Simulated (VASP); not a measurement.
Crystal: Zr2C.

```
Zr C
1.0
     3.27587   -0.03626   -0.03756
    -1.70902    0.97177    5.54485
     0.06280   -5.81961    0.01749
Zr C
4 2
Cartesian
  -0.1096 -0.0681 4.1368
  1.6579 -2.9911 4.0782
  0.2608 -1.8733 1.2601
  1.5111 -4.7799 1.5101
  -0.1558 0.1278 -0.0617
  1.7643 -3.1114 0.1159
```

| Quantity | Value |
| --- | --- |
| Program | VASP 6.6.1 |
| Task | relaxation of cell and atoms |
| Functional | PBE |
| Potentials or basis | VASP PAW PBE potentials, release 64 (Zr_sv, C) |
| Cutoff | 600 eV |
| k mesh | 6 × 6 × 4 |
| Occupations | gaussian, width 0.2 eV |
| Spin | no spin polarisation |

At the start: pressure -5.4 GPa; volume 17.56 Å³/atom.

Q: Where does the relaxation end?

A: Over 18 steps the energy falls by 274.2 meV/atom and the volume is 17.29 Å³/atom (-1.6 %); space group P1 (No. 1, to 0.1 Å) before, R-3m (No. 166, to 0.1 Å).

Step by step:
```csv
step,energy change (eV),largest force (eV/Å),pressure (GPa),volume (Å³)
1,0.0000,3.0751,-5.44,105.38
2,-0.9253,2.0315,12.74,96.41
3,-0.9652,1.8233,9.04,97.76
4,-1.4403,0.8080,-2.19,105.95
5,-1.4559,0.7382,-0.78,104.65
6,-1.5958,0.4351,-0.87,104.52
7,-1.6105,0.4745,-0.78,104.44
8,-1.6285,0.2164,1.42,103.12
9,-1.6288,0.2040,1.15,103.27
10,-1.6365,0.1028,-0.79,104.39
11,-1.6375,0.0934,-0.31,104.10
12,-1.6416,0.1175,-0.09,103.94
13,-1.6418,0.1346,-0.02,103.89
14,-1.6434,0.0662,0.02,103.81
15,-1.6439,0.0554,0.07,103.73
16,-1.6445,0.0431,-0.09,103.83
17,-1.6447,0.0436,-0.21,103.89
18,-1.6450,0.0232,0.07,103.74
```

Final structure:
```
Zr C
1.0
     3.33546   -0.00062    0.00028
    -1.67404    0.95721    5.38523
     0.00162   -5.77455    0.00520
Zr C
4 2
Direct
  0.38280 0.76652 0.12771
  0.88237 0.76655 0.62806
  0.11757 0.23339 0.37206
  0.61756 0.23365 0.87205
  0.00014 0.00014 0.99999
  0.49956 0.99975 0.50013
```

Timing: the PBE cell relaxation behind this (6 atoms in its input) took 28 min on one MPI rank of Intel Xeon 6975P-C (Granite Rapids). Launch command: `mpirun -np 1 vasp_std > vasp.out`. The host was shared, so the time is rough.
